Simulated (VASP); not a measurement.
# Ti2C (Pmmn) in VASP: single point with LDA

Aim: the single point of Ti2C with LDA.

Program: VASP 6.6.1. These are calculated values, not measurements. Logs are shortened: lines on timing, memory, paths and dates and some standing lists are left out, and cuts for length are marked.

**1. The cell of the first run**

Symmetry: Pmmn, No. 59, orthorhombic system. Conventional cell: a = 3.076 Å, b = 4.275 Å, c = 6.059 Å, α = 90.00°, β = 90.00°, γ = 90.00°. Ti (site symmetry mm2) has 2 C at 2.08 Å and 1 Ti at 2.88 Å within 2.9 Å. Ti (site symmetry mm2) has 4 C at 2.14 to 2.15 Å and 12 Ti at 2.88 to 3.18 Å within 3.2 Å. C (site symmetry mm2) has 6 Ti at 2.08 to 2.15 Å within 2.8 Å.

**2. Single point, LDA**

POSCAR reads:

```
Ti2C
1.0
    3.0764601000      0.0000000000      0.0000000000
    0.0000000000      4.2747511000      0.0000000000
    0.0000000000      0.0000000000      6.0594261000
Ti C
4 2
Direct
    0.0000000000      0.5000000000      0.6321340000
    0.0000000000      0.5000000000      0.1074390000
    0.5000000000      0.0000000000      0.3678660000
    0.5000000000      0.0000000000      0.8925610000
    0.5000000000      0.5000000000      0.8627160000
    0.0000000000      0.0000000000      0.1372840000
```

INCAR.step1 reads:

```
SYSTEM = Ti2C
PREC = Accurate ; ENCUT = 520
EDIFF = 1E-6 ; ISMEAR = 0
SIGMA = 0.1 ; LREAL = .FALSE.
LASPH = .TRUE. ; NELM = 80
ALGO = Normal ; ISIF = 2
LWAVE = .FALSE. ; LCHARG = .TRUE.
LMAXMIX = 4 ; GGA = CA
NBANDS = 37
```

KPOINTS.step1 reads:

```
regular mesh
0
G
  12 10 6
  0 0 0
```

INCAR.step2 reads:

```
SYSTEM = Ti2C
PREC = Accurate ; ENCUT = 520
EDIFF = 1E-6 ; ISMEAR = -5
SIGMA = 0.1 ; LREAL = .FALSE.
LASPH = .TRUE. ; NELM = 80
ALGO = Normal ; ISIF = 2
LWAVE = .FALSE. ; LCHARG = .FALSE.
LMAXMIX = 4 ; GGA = CA
LORBIT = 11 ; NBANDS = 37
NEDOS = 1001 ; ICHARG = 11
```

KPOINTS.step2 reads:

```
regular mesh
0
G
  18 15 9
  0 0 0
```

Potentials or basis: VASP PAW LDA potentials, release 64 (Ti_sv, C).

Command:

```console
> cat potpaw_LDA.64/Ti_sv/POTCAR potpaw_LDA.64/C/POTCAR > POTCAR
> cp INCAR.step1 INCAR
> cp KPOINTS.step1 KPOINTS
> mpirun -np 1 vasp_std > vasp.out
> cp INCAR.step2 INCAR
> cp KPOINTS.step2 KPOINTS
> mpirun -np 1 vasp_std > vasp.out
```

OUTCAR:

```text
SYSTEM = Ti2C
   PREC = Accurate
   ENCUT = 520
   EDIFF = 1E-6
   ISMEAR = -5
   LREAL = .FALSE.
   LASPH = .TRUE.
   NELM = 80
   ISIF = 2
   GGA = CA
   LORBIT = 11
   ICHARG = 11

 ion  position               nearest neighbor table
   1  0.000  0.500  0.632-   5 2.08   5 2.08   2 2.88
   2  0.000  0.500  0.107-   5 2.14   5 2.14   6 2.15   6 2.15   1 2.88
   3  0.500  0.000  0.368-   6 2.08   6 2.08   4 2.88
   4  0.500  0.000  0.893-   6 2.14   6 2.14   5 2.15   5 2.15   3 2.88
   5  0.500  0.500  0.863-   1 2.08   1 2.08   2 2.14   2 2.14   4 2.15   4 2.15
   6  0.000  0.000  0.137-   3 2.08   3 2.08   4 2.14   4 2.14   2 2.15   2 2.15

  LATTYP: Found a simple orthorhombic cell.
 ALAT       =     3.0764601000
 B/A-ratio  =     1.3895031826
 C/A-ratio  =     1.9696098448

  Lattice vectors:

 A1 = (   3.0764601000,   0.0000000000,   0.0000000000)
 A2 = (   0.0000000000,   4.2747511000,   0.0000000000)
 A3 = (   0.0000000000,   0.0000000000,   6.0594261000)

Analysis of symmetry for initial positions (statically):
=====================================================================
 Subroutine PRICEL returns:
 Original cell was already a primitive cell.

 Routine SETGRP: Setting up the symmetry group for a
 simple orthorhombic supercell.

 Subroutine GETGRP returns: Found  8 space group operations
 (whereof  4 operations were pure point group operations)
 out of a pool of  8 trial point group operations.

The static configuration has the point symmetry C_2v.
 The point group associated with its full space group is D_2h.

Analysis of symmetry for dynamics (positions and initial velocities):
=====================================================================
 Subroutine PRICEL returns:
 Original cell was already a primitive cell.

 Routine SETGRP: Setting up the symmetry group for a
 simple orthorhombic supercell.

 Subroutine GETGRP returns: Found  8 space group operations
 (whereof  4 operations were pure point group operations)
 out of a pool of  8 trial point group operations.

The dynamic configuration has the point symmetry C_2v.
 The point group associated with its full space group is D_2h.

 Subroutine INISYM returns: Found  8 space group operations
 (whereof  4 operations are pure point group operations),
 and found     1 'primitive' translations

----------------------------------------------------------------------------------------

                                     Primitive cell

  volume of cell :      79.6881

  direct lattice vectors                    reciprocal lattice vectors
     3.076460100  0.000000000  0.000000000     0.325048909  0.000000000  0.000000000
     0.000000000  4.274751100  0.000000000     0.000000000  0.233931749  0.000000000
     0.000000000  0.000000000  6.059426100     0.000000000  0.000000000  0.165032131

  length of vectors
     3.076460100  4.274751100  6.059426100     0.325048909  0.233931749  0.165032131

  position of ions in fractional coordinates (direct lattice)
     0.000000000  0.500000000  0.632134000
     0.000000000  0.500000000  0.107439000
     0.500000000  0.000000000  0.367866000
     0.500000000  0.000000000  0.892561000
     0.500000000  0.500000000  0.862716000
     0.000000000  0.000000000  0.137284000

  ion indices of the primitive-cell ions
   primitive index   ion index
                 1           1
                 2           2
                 3           3
                 4           4
                 5           5
                 6           6

----------------------------------------------------------------------------------------

 KPOINTS: regular mesh

Automatic generation of k-mesh.
 Grid dimensions read from file:
 generate k-points for:   18   15    9

 Generating k-lattice:

  Cartesian coordinates                     Fractional coordinates (reciprocal lattice)
     0.018058273  0.000000000  0.000000000     0.055555556  0.000000000  0.000000000
     0.000000000  0.015595450  0.000000000     0.000000000  0.066666667  0.000000000
     0.000000000  0.000000000  0.018336903     0.000000000  0.000000000  0.111111111

  Length of vectors
     0.018058273  0.015595450  0.018336903

  Shift w.r.t. Gamma in fractional coordinates (k-lattice)
     0.000000000  0.000000000  0.000000000

 TETIRR: Found   7263 inequivalent tetrahedra from    14580

 Subroutine IBZKPT returns following result:
 ===========================================

 Found    400 irreducible k-points:

 Following reciprocal coordinates:
            Coordinates               Weight
  0.000000  0.000000  0.000000      1.000000
  0.055556  0.000000  0.000000      2.000000
  0.111111  0.000000  0.000000      2.000000
  0.166667  0.000000  0.000000      2.000000
  0.222222  0.000000  0.000000      2.000000
  0.277778  0.000000  0.000000      2.000000
[... 16 lines left out ...]
  0.111111  0.133333  0.000000      4.000000
  0.166667  0.133333  0.000000      4.000000
 [... further k-points ...]
   k-points           NKPTS =    400   k-points in BZ     NKDIM =    400   number of bands    NBANDS=     37
   number of dos      NEDOS =   1001   number of ions     NIONS =      6
   total plane-waves  NPLWV =  36864
   dimension x,y,z NGX =    24 NGY =   32 NGZ =   48
   dimension x,y,z NGXF=    48 NGYF=   64 NGZF=   96
   ions per type =               4   2
   NGX,Y,Z   is equivalent  to a cutoff of  12.97, 12.44, 13.17 a.u.
   NGXF,Y,Z  is equivalent  to a cutoff of  25.94, 24.89, 26.34 a.u.
 SYSTEM =  Ti2C
   PREC   = accura    normal or accurate (medium, high low for compatibility)
   ISTART =      0    job   : 0-new  1-cont  2-samecut
   ICHARG =     11    charge: 1-file 2-atom 10-const
   ISPIN  =      1    spin polarized calculation?
   LNONCOLLINEAR =      F non collinear calculations
   LSORBIT =      F    spin-orbit coupling
   LASPH  =      T    aspherical Exc in radial PAW
   ENCUT  =  520.0 eV  38.22 Ry    6.18 a.u.   5.72  7.95 11.27*2*pi/ulx,y,z
   NELM   =     80;   NELMIN=  2; NELMDL=  0     # of ELM steps
   EDIFF  = 0.1E-05   stopping-criterion for ELM
   LREAL  =      F    real-space projection
   EDIFFG = 0.1E-04   stopping-criterion for IOM
   NSW    =      0    number of steps for IOM
   IBRION =     -1    ionic relax: 0-MD 1-quasi-New 2-CG
   NFREE  =      0    steps in history (QN), initial steepest desc. (CG)
   ISIF   =      2    stress and relaxation
   ISYM   =      2    0-nonsym 1-usesym 2-fastsym
   POTIM  = 0.5000    time-step for ionic-motion
   TEBEG  =    0.0;   TEEND  =   0.0 temperature during run
   PSTRESS=    0.0 pullay stress
   NELECT =      56.0000    total number of electrons
   NUPDOWN=      -1.0000    fix difference up-down
   EMIN   =  10.00;   EMAX   =-10.00  energy-range for DOS
   EFERMI =   0.00;   METHOD = LEGACY
   ISMEAR =    -5;   SIGMA  =   0.10  broadening in eV -4-tet -1-fermi 0-gaus
   EFERMI_NEDOS =   21; number of points for ismear=-14 and -15
   IALGO  =     38    algorithm
   IMIX   =      4    mixing-type and parameters
     AMIX     =   0.40;   BMIX     =  1.00
     AMIX_MAG =   1.60;   BMIX_MAG =  1.00
  volume/ion in A,a.u.               =      13.28        89.63
  Fermi-wavevector in a.u.,A,eV,Ry     =   1.455480  2.750459 28.822890  2.118423
  Thomas-Fermi vector in A             =   2.572510
   LORBIT       =     11    0 simple, 1 ext, 2 COOP (PROOUT), +10 PAW based schemes
   GGA     = CA    functional components
   LHFCALC =     F    Hartree Fock is set to
   AEXX    =    0.0000 exact exchange contribution
   IVDW    =     0    specifies the selected vdW correction
   LEPSILON=     F    determine dielectric tensor
   LRPA    =     F    only Hartree local field effects (RPA)
 non-spin polarized calculation
 Fermi weights with tetrahedron method with Bloechl corrections
  energy-cutoff  :      520.00
  volume of cell :       79.69
 maximum number of plane-waves:      2180
 NGX is ok and might be reduce to    24

 number of electron      56.0000008 magnetization

 Free energy of the ion-electron system (eV)
  ---------------------------------------------------
  ext. energy  EPLUGINS =         0.00000000
  ---------------------------------------------------
  free energy    TOTEN  =       -58.33838513 eV

  energy without entropy =      -58.33838513  energy(sigma->0) =      -58.33838513

 E-fermi :   8.0366     XC(G=0): -12.0707

 val. band max:        8.0637412965   @ k =   0.2778   0.3333   0.0000
 cond. band min:       8.0180146052   @ k =   0.3333   0.2667   0.3333
 fundamental gap:     -0.0457266913
 Fermi energy:         8.0365613651

 k-point     1 :       0.0000    0.0000    0.0000
  band No.  band energies     occupation
      1     -48.0785      2.00000
      2     -48.0303      2.00000
      3     -47.8381      2.00000
      4     -47.7606      2.00000
      5     -24.8743      2.00000
      6     -24.8244      2.00000
[... 29 lines left out ...]
     36      10.9082      0.00000
     37      11.1914      0.00000

 k-point     2 :       0.0556    0.0000    0.0000
  band No.  band energies     occupation
      1     -48.0773      2.00000
      2     -48.0298      2.00000
      3     -47.8369      2.00000
      4     -47.7606      2.00000
      5     -24.8706      2.00000
      6     -24.8241      2.00000
[... 29 lines left out ...]
     36      10.7022      0.00000
     37      11.1996      0.00000
[... 838 lines left out ...]
     36      10.4770      0.00000
     37      11.1206      0.00000

 k-point    24 :       0.1667    0.1333    0.0000
  band No.  band energies     occupation
      1     -48.0666      2.00000
      2     -48.0285      2.00000
      3     -47.8252      2.00000
      4     -47.7637      2.00000
      5     -24.8449      2.00000
      6     -24.8391      2.00000
[... 29 lines left out ...]
     36      10.6844      0.00000
     37      11.1520      0.00000

 [... further k-points ...]

------------------------ aborting loop because EDIFF is reached ----------------------------------------

  FORCE on cell =-STRESS in cart. coord.  units (eV):
  Direction    XX          YY          ZZ          XY          YZ          ZX
  --------------------------------------------------------------------------------------
  -------------------------------------------------------------------------------------
  Total       -4.8755878     -4.4772448     -4.6582818      0.0000000      0.0000000      0.0000000
  in kB      -98.0266032    -90.0176792    -93.6575362      0.0000000      0.0000000      0.0000000
  external PRESSURE =     -93.9006062 kB  Pullay stress =       0.0000000 kB

 VOLUME and BASIS-vectors are now :
 -----------------------------------------------------------------------------
  energy-cutoff  :      520.00
  volume of cell :       79.69
      direct lattice vectors                 reciprocal lattice vectors
     3.076460100  0.000000000  0.000000000     0.325048909  0.000000000  0.000000000
     0.000000000  4.274751100  0.000000000     0.000000000  0.233931749  0.000000000
     0.000000000  0.000000000  6.059426100     0.000000000  0.000000000  0.165032131

 POSITION                                       TOTAL-FORCE (eV/Angst)
 -----------------------------------------------------------------------------------
      0.00000      2.13738      3.83037         0.000000      0.000000      0.318340
      0.00000      2.13738      0.65102         0.000000      0.000000     -0.280193
      1.53823      0.00000      2.22906         0.000000      0.000000     -0.318340
      1.53823      0.00000      5.40841         0.000000      0.000000      0.280193
      1.53823      2.13738      5.22756         0.000000      0.000000      0.002837
      0.00000      0.00000      0.83186         0.000000      0.000000     -0.002837
 -----------------------------------------------------------------------------------
    total drift:                                0.000000      0.000000     -0.000000

  FREE ENERGIE OF THE ION-ELECTRON SYSTEM (eV)
  ---------------------------------------------------
  free  energy   TOTEN  =       -58.3383851330 eV

  energy  without entropy=      -58.3383851330  energy(sigma->0) =      -58.33838513

 total charge

# of ion       s       p       d       tot
------------------------------------------
    1        2.216   6.170   1.894  10.280
    2        2.206   6.219   1.969  10.394
    3        2.216   6.170   1.894  10.280
    4        2.206   6.219   1.969  10.394
    5        0.888   1.536   0.000   2.424
    6        0.888   1.536   0.000   2.424
--------------------------------------------------
tot         10.621  27.851   7.725  46.197
```

It took 26 min on 1 thread of Intel Xeon 8259CL, shared host; peak memory 0.88 GiB.

What came out:

```
Valence electrons inside the program's atomic spheres : Ti 10.28, 10.39 (each value once); C 2.42
```
